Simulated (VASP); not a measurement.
A run of VASP 6.6.1 is set up as follows.

File INCAR:

```
SYSTEM = ZrSc3
PREC = Accurate
ENCUT = 600
EDIFF = 1E-6
ISMEAR = 0
SIGMA = 0.1
LREAL = .FALSE.
LASPH = .TRUE.
NELM = 100
ALGO = Normal
ISIF = 3
LWAVE = .FALSE.
LCHARG = .FALSE.
GGA = PE
IBRION = 2
NSW = 90
EDIFFG = -0.04
```

Contents of KPOINTS:

```
Automatic mesh
0
G
  3 3 4
  0 0 0
```

Contents of POSCAR:

```
ZrSc3
1.0
    6.0042448138      0.0000000000      0.0000000000
   -3.0021224069      5.1998285393      0.0000000000
    0.0000000000      0.0000000000      4.8193328719
Zr Sc
2 6
Direct
    0.3333333333      0.6666666667      0.2500000000
    0.6666666667      0.3333333333      0.7500000000
    0.8330000000      0.6660000000      0.2500000000
    0.1670000000      0.8330000000      0.7500000000
    0.3340000000      0.1670000000      0.2500000000
    0.1670000000      0.3340000000      0.7500000000
    0.8330000000      0.1670000000      0.2500000000
    0.6660000000      0.8330000000      0.7500000000
```

Potentials or basis: VASP PAW PBE potentials, release 64 (Zr_sv, Sc_sv).

The run is started by

```bash
$ cat potpaw_PBE.64/Zr_sv/POTCAR potpaw_PBE.64/Sc_sv/POTCAR > POTCAR
$ mpirun -np 1 vasp_std > vasp.out
```

Problem. Predict the band gap on the k mesh.

Solution. Zero (bands 45 and 46 overlap by 0.32 eV).

Problem. Predict the relaxed volume.

Solution. 24.10 Å³/atom.

Problem. Estimate the relaxed cell.

Solution. a = 6.595 Å, b = 6.595 Å, c = 5.119 Å, α = 90.00°, β = 90.00°, γ = 120.00°.

Final structure:
```cif
data_structure
_symmetry_space_group_name_H-M 'P 1'
_symmetry_Int_Tables_number 1
_cell_length_a 6.5954
_cell_length_b 6.5954
_cell_length_c 5.1186
_cell_angle_alpha 90.000
_cell_angle_beta 90.000
_cell_angle_gamma 120.000
_cell_volume 192.83
loop_
_atom_site_label
_atom_site_type_symbol
_atom_site_fract_x
_atom_site_fract_y
_atom_site_fract_z
_atom_site_occupancy
Zr1 Zr 0.33333 0.66667 0.25000 1
Zr2 Zr 0.66667 0.33333 0.75000 1
Sc1 Sc 0.83260 0.66520 0.25000 1
Sc2 Sc 0.16740 0.83260 0.75000 1
Sc3 Sc 0.33480 0.16740 0.25000 1
Sc4 Sc 0.16740 0.33480 0.75000 1
Sc5 Sc 0.83260 0.16740 0.25000 1
Sc6 Sc 0.66520 0.83260 0.75000 1
```

Caveat: the k points lie up to 0.37 Å⁻¹ apart in the final cell; the volume moved by over 15 % at a fixed basis, so the end points are rough.

The PBE cell relaxation behind this (8 atoms in its input) took 6.6 min of wall time on one MPI rank of Intel Xeon Platinum 8488C (Sapphire Rapids). The host was shared with other jobs.
